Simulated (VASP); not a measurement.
# HgTe (Fm-3m) in VASP: further runs

The runs below take HgTe through single point, with PBE0, HSE06.

Program: VASP 6.6.1. These are calculated values, not measurements. Logs are shortened: lines on timing, memory, paths and dates and some standing lists are left out, and cuts for length are marked.

## Step 1: The cell of the first run

Symmetry: Fm-3m, No. 225, cubic system. Conventional cell: a = 6.485 Å, b = 6.485 Å, c = 6.485 Å, α = 90.00°, β = 90.00°, γ = 90.00°. Within 4.3 Å of Hg (site symmetry m-3m) lie 6 Te at 3.24 Å. Te (site symmetry m-3m) has 6 Hg at 3.24 Å within 4.3 Å.

## Step 2: Single point, PBE0

POSCAR

```
HgTe
1.0
    0.0000000000      3.2423687753      3.2423687753
    3.2423687753      0.0000000000      3.2423687753
    3.2423687753      3.2423687753      0.0000000000
Hg Te
1 1
Direct
    0.0000000000      0.0000000000      0.0000000000
    0.5000000000      0.5000000000      0.5000000000
```

INCAR.step1

```
  PREC = Accurate
  ENCUT = 450
  EDIFF = 1E-5
  ISMEAR = -1
  SIGMA = 0.05
  LREAL = F
  LASPH = T
  NELM = 120
  ALGO = Normal
  ISIF = 2
  LWAVE = T
  GGA = PE
  NBANDS = 16
  GGA_COMPAT = F
  KPAR = 8
```

INCAR.step2

```
  PREC = Accurate
  ENCUT = 450
  EDIFF = 1E-6
  ISMEAR = -1
  SIGMA = 0.05
  LREAL = F
  LASPH = T
  NELM = 120
  ALGO = Normal
  ISIF = 2
  LWAVE = F
  LCHARG = T
  GGA = PE
  LHFCALC = T
  AEXX = 0.25
  PRECFOCK = Normal
  LVHAR = T
  ISTART = 1
  NBANDS = 16
  GGA_COMPAT = F
  KPAR = 8
```

KPOINTS

```
Automatic mesh
0
Gamma
  4 4 4
```

Potentials or basis: VASP PAW PBE potentials, release 64 (Hg, Te).

On the command line:

```console
cat potpaw_PBE.64/Hg/POTCAR potpaw_PBE.64/Te/POTCAR > POTCAR
cp INCAR.step1 INCAR
mpirun -np 8 vasp_std > vasp.out
cp INCAR.step2 INCAR
mpirun -np 8 vasp_std > vasp.out
```

OUTCAR:

```text
PREC = Accurate
   ENCUT = 450
   EDIFF = 1E-6
   ISMEAR = -1
   LREAL = F
   LASPH = T
   NELM = 120
   ISIF = 2
   GGA = PE
   LHFCALC = T
   AEXX = 0.25
   PRECFOCK = Normal
   ISTART = 1

 ion  position               nearest neighbor table
   1  0.000  0.000  0.000-   2 3.24   2 3.24   2 3.24   2 3.24   2 3.24   2 3.24
   2  0.500  0.500  0.500-   1 3.24   1 3.24   1 3.24   1 3.24   1 3.24   1 3.24

  LATTYP: Found a face centered cubic cell.
 ALAT       =     6.4847375506

  Lattice vectors:

 A1 = (   0.0000000000,   3.2423687753,   3.2423687753)
 A2 = (   3.2423687753,   0.0000000000,   3.2423687753)
 A3 = (   3.2423687753,   3.2423687753,   0.0000000000)

Analysis of symmetry for initial positions (statically):
=====================================================================
 Subroutine PRICEL returns:
 Original cell was already a primitive cell.

 Routine SETGRP: Setting up the symmetry group for a
 face centered cubic supercell.

 Subroutine GETGRP returns: Found 48 space group operations
 (whereof 48 operations were pure point group operations)
 out of a pool of 48 trial point group operations.

The static configuration has the point symmetry O_h .

Analysis of symmetry for dynamics (positions and initial velocities):
=====================================================================
 Subroutine PRICEL returns:
 Original cell was already a primitive cell.

 Routine SETGRP: Setting up the symmetry group for a
 face centered cubic supercell.

 Subroutine GETGRP returns: Found 48 space group operations
 (whereof 48 operations were pure point group operations)
 out of a pool of 48 trial point group operations.

The dynamic configuration has the point symmetry O_h .

 Subroutine INISYM returns: Found 48 space group operations
 (whereof 48 operations are pure point group operations),
 and found     1 'primitive' translations

----------------------------------------------------------------------------------------

                                     Primitive cell

  volume of cell :      68.1738

  direct lattice vectors                    reciprocal lattice vectors
     0.000000000  3.242368775  3.242368775    -0.154208245  0.154208245  0.154208245
     3.242368775  0.000000000  3.242368775     0.154208245 -0.154208245  0.154208245
     3.242368775  3.242368775  0.000000000     0.154208245  0.154208245 -0.154208245

  length of vectors
     4.585401896  4.585401896  4.585401896     0.267096516  0.267096516  0.267096516

  position of ions in fractional coordinates (direct lattice)
     0.000000000  0.000000000  0.000000000
     0.500000000  0.500000000  0.500000000

  ion indices of the primitive-cell ions
   primitive index   ion index
                 1           1
                 2           2

----------------------------------------------------------------------------------------

 KPOINTS: Automatic mesh

Automatic generation of k-mesh.
 Grid dimensions read from file:
 generate k-points for:    4    4    4

 Generating k-lattice:

  Cartesian coordinates                     Fractional coordinates (reciprocal lattice)
    -0.038552061  0.038552061  0.038552061     0.250000000  0.000000000  0.000000000
     0.038552061 -0.038552061  0.038552061     0.000000000  0.250000000  0.000000000
     0.038552061  0.038552061 -0.038552061     0.000000000  0.000000000  0.250000000

  Length of vectors
     0.066774129  0.066774129  0.066774129

  Shift w.r.t. Gamma in fractional coordinates (k-lattice)
     0.000000000  0.000000000  0.000000000

 Subroutine IBZKPT returns following result:
 ===========================================

 Found      8 irreducible k-points:

 Following reciprocal coordinates:
            Coordinates               Weight
  0.000000  0.000000  0.000000      1.000000
  0.250000  0.000000  0.000000      8.000000
  0.500000  0.000000  0.000000      4.000000
  0.250000  0.250000  0.000000      6.000000
  0.500000  0.250000  0.000000     24.000000
 -0.250000  0.250000  0.000000     12.000000
  0.500000  0.500000  0.000000      3.000000
 -0.250000  0.500000  0.250000      6.000000
   k-points           NKPTS =      8   k-points in BZ     NKDIM =     64   number of bands    NBANDS=     16
   number of dos      NEDOS =    301   number of ions     NIONS =      2
   total plane-waves  NPLWV =  32768
   dimension x,y,z NGX =    32 NGY =   32 NGZ =   32
   dimension x,y,z NGXF=    64 NGYF=   64 NGZF=   64
   ions per type =               1   1
   NGX,Y,Z   is equivalent  to a cutoff of  11.60, 11.60, 11.60 a.u.
   NGXF,Y,Z  is equivalent  to a cutoff of  23.20, 23.20, 23.20 a.u.
 SYSTEM =  unknown system
   PREC   = accura    normal or accurate (medium, high low for compatibility)
   ISTART =      1    job   : 0-new  1-cont  2-samecut
   ICHARG =      0    charge: 1-file 2-atom 10-const
   ISPIN  =      1    spin polarized calculation?
   LNONCOLLINEAR =      F non collinear calculations
   LSORBIT =      F    spin-orbit coupling
   LASPH  =      T    aspherical Exc in radial PAW
   ENCUT  =  450.0 eV  33.07 Ry    5.75 a.u.   7.93  7.93  7.93*2*pi/ulx,y,z
   NELM   =    120;   NELMIN=  2; NELMDL=  0     # of ELM steps
   EDIFF  = 0.1E-05   stopping-criterion for ELM
   LREAL  =      F    real-space projection
   EDIFFG = 0.1E-04   stopping-criterion for IOM
   NSW    =      0    number of steps for IOM
   IBRION =     -1    ionic relax: 0-MD 1-quasi-New 2-CG
   NFREE  =      0    steps in history (QN), initial steepest desc. (CG)
   ISIF   =      2    stress and relaxation
   ISYM   =      3    0-nonsym 1-usesym 2-fastsym
   POTIM  = 0.5000    time-step for ionic-motion
   TEBEG  =    0.0;   TEEND  =   0.0 temperature during run
   PSTRESS=    0.0 pullay stress
   NELECT =      18.0000    total number of electrons
   NUPDOWN=      -1.0000    fix difference up-down
   EMIN   =  10.00;   EMAX   =-10.00  energy-range for DOS
   EFERMI =   0.00;   METHOD = LEGACY
   ISMEAR =    -1;   SIGMA  =   0.05  broadening in eV -4-tet -1-fermi 0-gaus
   EFERMI_NEDOS =   21; number of points for ismear=-14 and -15
   IALGO  =     38    algorithm
   IMIX   =      1    mixing-type and parameters
     AMIX     =   0.40;   BMIX     =  1.00
     AMIX_MAG =   1.60;   BMIX_MAG =  1.00
  volume/ion in A,a.u.               =      34.09       230.03
  Fermi-wavevector in a.u.,A,eV,Ry     =   1.050251  1.984687 15.007606  1.103028
  Thomas-Fermi vector in A             =   2.185247
   LORBIT       =      0    0 simple, 1 ext, 2 COOP (PROOUT), +10 PAW based schemes
   GGA     = PE    functional components
   LHFCALC =     T    Hartree Fock is set to
   PRECFOCK=normal    Normal, Fast or Accurate (Low or Medium for compatibility)
   ENCUT4O =  -1.0   cutoff for four orbital integrals eV
   NKREDX  =     1    reduce k-point grid by
   NKREDY  =     1    reduce k-point grid by
   NKREDZ  =     1    reduce k-point grid by
   AEXX    =    0.2500 exact exchange contribution
   HFSCREEN=    0.0000 screening length (either q_TF or 0.3 A-1)
   HFSCREENC=   0.0000 screening length for correlation (either q_TF or 0.3 A-1)
   ENCUTFOCK=  -1.0 apply spherical cutoff to Coloumb kernel
   IVDW    =     0    specifies the selected vdW correction
   LEPSILON=     F    determine dielectric tensor
   LRPA    =     F    only Hartree local field effects (RPA)
 non-spin polarized calculation
  energy-cutoff  :      450.00
  volume of cell :       68.17
 maximum number of plane-waves:      1480
  NGX = 24; NGY = 24; NGZ = 24

 number of electron      17.9999995 magnetization

 Free energy of the ion-electron system (eV)
  ---------------------------------------------------
  ext. energy  EPLUGINS =         0.00000000
  ---------------------------------------------------
  free energy    TOTEN  =        -4.46789487 eV

  energy without entropy =       -4.46763469  energy(sigma->0) =       -4.46776478

 E-fermi :   2.2881     XC(G=0):  -7.1411

 val. band max:        1.9732635154   @ k =   0.5000   0.0000   0.0000
 cond. band min:       2.5816479292   @ k =   0.5000   0.0000   0.0000
 fundamental gap:      0.6083844138
 Fermi energy:         2.2881127548

 k-point     1 :       0.0000    0.0000    0.0000
  band No.  band energies     occupation
      1     -10.1692      2.00000
      2      -5.7135      2.00000
      3      -5.7107      2.00000
      4      -5.6676      2.00000
      5      -5.6638      2.00000
      6      -5.6600      2.00000
      7       0.6959      2.00000
      8       1.3602      2.00000
      9       1.3611      2.00000
     10       1.3643      2.00000
     11      10.7901      0.00000
     12      10.7947      0.00000
     13      10.8005      0.00000
     14      10.8105      0.00000
     15      10.8143      0.00000
     16      10.8309      0.00000

 k-point     2 :       0.2500    0.0000    0.0000
  band No.  band energies     occupation
      1      -9.7825      2.00000
      2      -5.8075      2.00000
      3      -5.8027      2.00000
      4      -5.6946      2.00000
      5      -5.6236      2.00000
      6      -5.6145      2.00000
      7      -2.0779      2.00000
      8       1.6417      2.00000
      9       1.6749      1.99999
     10       4.5122      0.00000
     11       7.8446      0.00000
     12       8.5705      0.00000
     13       8.5928      0.00000
     14      11.0392      0.00000
     15      11.9631      0.00000
     16      11.9707      0.00000

 k-point     3 :       0.5000    0.0000    0.0000
  band No.  band energies     occupation
      1      -9.2836      2.00000
      2      -5.9012      2.00000
      3      -5.8957      2.00000
      4      -5.7813      2.00000
      5      -5.5738      2.00000
      6      -5.5649      2.00000
      7      -3.4742      2.00000
      8       1.9733      1.99632
      9       2.5816      0.00563
     10       5.8518      0.00000
     11       6.2077      0.00000
     12       7.3118      0.00000
     13       7.3326      0.00000
     14      13.1531      0.00000
     15      14.0528      0.00000
     16      14.0619      0.00000

 k-point     4 :       0.2500    0.2500    0.0000
  band No.  band energies     occupation
      1      -9.7296      2.00000
      2      -5.7878      2.00000
      3      -5.7007      2.00000
      4      -5.6850      2.00000
      5      -5.6091      2.00000
      6      -5.6049      2.00000
      7      -1.4906      2.00000
      8       0.7162      2.00000
      9       0.7210      2.00000
     10       3.6866      0.00000
     11       8.2100      0.00000
     12       8.9330      0.00000
     13      10.4311      0.00000
     14      10.4338      0.00000
     15      14.0561      0.00000
     16      14.0661      0.00000

 k-point     5 :       0.5000    0.2500    0.0000
  band No.  band energies     occupation
      1      -9.3629      2.00000
      2      -5.7813      2.00000
      3      -5.7105      2.00000
      4      -5.6416      2.00000
      5      -5.5512      2.00000
      6      -5.4972      2.00000
      7      -2.7380      2.00000
      8       0.0768      2.00000
      9       0.8844      2.00000
     10       3.2996      0.00000
     11       8.2580      0.00000
     12       9.3985      0.00000
     13       9.9204      0.00000
     14      11.1205      0.00000
     15      14.4945      0.00000
     16      14.6659      0.00000

 k-point     6 :      -0.2500    0.2500    0.0000
  band No.  band energies     occupation
      1      -9.4157      2.00000
      2      -5.8730      2.00000
      3      -5.7814      2.00000
      4      -5.6675      2.00000
      5      -5.5898      2.00000
      6      -5.5404      2.00000
      7      -2.6739      2.00000
      8      -0.1081      2.00000
      9       1.8858      1.99936
     10       4.9762      0.00000
     11       7.0786      0.00000
     12       7.9337      0.00000
     13       9.4766      0.00000
     14      12.1028      0.00000
     15      13.3293      0.00000
     16      14.0008      0.00000

 k-point     7 :       0.5000    0.5000    0.0000
  band No.  band energies     occupation
      1      -9.4275      2.00000
      2      -5.7361      2.00000
      3      -5.6572      2.00000
      4      -5.5289      2.00000
      5      -5.5249      2.00000
      6      -5.1134      2.00000
      7      -1.6761      2.00000
      8      -0.4150      2.00000
      9       0.0729      2.00000
     10       0.0777      2.00000
     11       8.1927      0.00000
     12      11.7983      0.00000
     13      11.8006      0.00000
     14      12.0503      0.00000
     15      15.5955      0.00000
     16      15.8642      0.00000

 k-point     8 :      -0.2500    0.5000    0.2500
  band No.  band energies     occupation
      1      -9.3151      2.00000
      2      -5.8075      2.00000
      3      -5.6544      2.00000
      4      -5.6497      2.00000
      5      -5.5285      2.00000
      6      -5.2311      2.00000
      7      -2.0017      2.00000
      8      -0.8596      2.00000
      9      -0.8532      2.00000
     10       4.2904      0.00000
     11       7.8005      0.00000
     12       9.8741      0.00000
     13       9.8799      0.00000
     14      13.2275      0.00000
     15      13.2381      0.00000
     16      15.8590      0.00000

------------------------ aborting loop because EDIFF is reached ----------------------------------------

  FORCE on cell =-STRESS in cart. coord.  units (eV):
  Direction    XX          YY          ZZ          XY          YZ          ZX
  --------------------------------------------------------------------------------------
  -------------------------------------------------------------------------------------
  Total       -2.5220141     -2.5220141     -2.5220141      0.0000000     -0.0000000      0.0000000
  in kB      -59.2708111    -59.2708111    -59.2708111      0.0000000     -0.0000000      0.0000000
  external PRESSURE =     -59.2708111 kB  Pullay stress =       0.0000000 kB

 VOLUME and BASIS-vectors are now :
 -----------------------------------------------------------------------------
  energy-cutoff  :      450.00
  volume of cell :       68.17
      direct lattice vectors                 reciprocal lattice vectors
     0.000000000  3.242368775  3.242368775    -0.154208245  0.154208245  0.154208245
     3.242368775  0.000000000  3.242368775     0.154208245 -0.154208245  0.154208245
     3.242368775  3.242368775  0.000000000     0.154208245  0.154208245 -0.154208245

 POSITION                                       TOTAL-FORCE (eV/Angst)
 -----------------------------------------------------------------------------------
      0.00000      0.00000      0.00000         0.000000     -0.000000      0.000000
      3.24237      3.24237      3.24237        -0.000000      0.000000     -0.000000
 -----------------------------------------------------------------------------------
    total drift:                                0.000000      0.000000      0.000000

  FREE ENERGIE OF THE ION-ELECTRON SYSTEM (eV)
  ---------------------------------------------------
  free  energy   TOTEN  =        -4.4678948681 eV

  energy  without entropy=       -4.4676346944  energy(sigma->0) =       -4.46776478
```

It took 2.5 min on 8 MPI ranks of AMD EPYC 7R13 (Zen 3), shared host; peak memory 0.17 GiB.

Results:

```yaml
Free_energy: -4.4679 eV
Pressure: -5.9 GPa
Band_gap_on_the_k_mesh: zero (bands 9 and 10 overlap by 2.50 eV)
```

Caveat: the k points lie up to 0.42 Å⁻¹ apart, too coarse for converged energies and pressures of a metal; the PAW data sets were made with another functional, which shifts forces and pressure a little; spin-orbit coupling is left out, which moves the levels of the heavy elements.

## Step 3: Single point, HSE06

This run uses another cell than the first one, of 32.16 Å³/atom.

POSCAR

```
HgTe
1.0
    0.0000000000      3.1800000000      3.1800000000
    3.1800000000      0.0000000000      3.1800000000
    3.1800000000      3.1800000000      0.0000000000
Hg Te
1 1
Direct
    0.0000000000      0.0000000000      0.0000000000
    0.5000000000      0.5000000000      0.5000000000
```

INCAR.step1

```
SYSTEM = HgTe
PREC = Accurate ; ENCUT = 520
EDIFF = 1E-5 ; ISMEAR = -1
SIGMA = 0.05 ; LREAL = .False.
LASPH = .True. ; NELM = 60
ALGO = Normal ; ISIF = 2
LWAVE = .True. ; LCHARG = .False.
GGA = PE ; NBANDS = 16
```

INCAR.step2

```
SYSTEM = HgTe
PREC = Accurate ; ENCUT = 520
EDIFF = 1E-6 ; ISMEAR = -1
SIGMA = 0.05 ; LREAL = .False.
LASPH = .True. ; NELM = 60
ALGO = Normal ; ISIF = 2
LWAVE = .False. ; LCHARG = .False.
GGA = PE ; LHFCALC = .True.
HFSCREEN = 0.2079 ; PRECFOCK = Normal
ISTART = 1 ; NBANDS = 16
```

KPOINTS

```
Automatic mesh
0
Gamma
  4 4 4
  0 0 0
```

Potentials or basis: VASP PAW PBE potentials, release 64 (Hg, Te).

On the command line:

```console
cat potpaw_PBE.64/Hg/POTCAR potpaw_PBE.64/Te/POTCAR > POTCAR
cp INCAR.step1 INCAR
mpirun -np 1 vasp_std > vasp.out
cp INCAR.step2 INCAR
mpirun -np 1 vasp_std > vasp.out
```

It took 25 min on 1 thread of AMD EPYC, shared host; peak memory 0.29 GiB.

It converged, with:

```yaml
Free_energy: -4.0595 eV
Pressure: -4.4 GPa
Band_gap_on_the_k_mesh: zero (bands 9 and 10 overlap by 2.14 eV)
```

Levels at points of the mesh, in eV from the Fermi level:
```tsv
k point	band 6	band 7	band 8	band 9	band 10	band 11	band 12	band 13
(0.00, 0.00, 0.00)	-7.77	-1.21	-0.74	-0.74	-0.74	8.08	8.08	8.08
(0.50, 0.00, 0.00)	-7.66	-5.74	-0.01	-0.01	3.09	3.73	4.53	4.53
(0.50, 0.50, 0.00)	-7.11	-4.01	-2.58	-2.15	-2.15	5.39	9.35	9.35
```

Caveat: the k points lie up to 0.43 Å⁻¹ apart, too coarse for converged energies and pressures of a metal; the PAW data sets were made with another functional, which shifts forces and pressure a little; spin-orbit coupling is left out, which moves the levels of the heavy elements.

The gap in the log of VASP goes by the Fermi energy; the results here count the filled bands.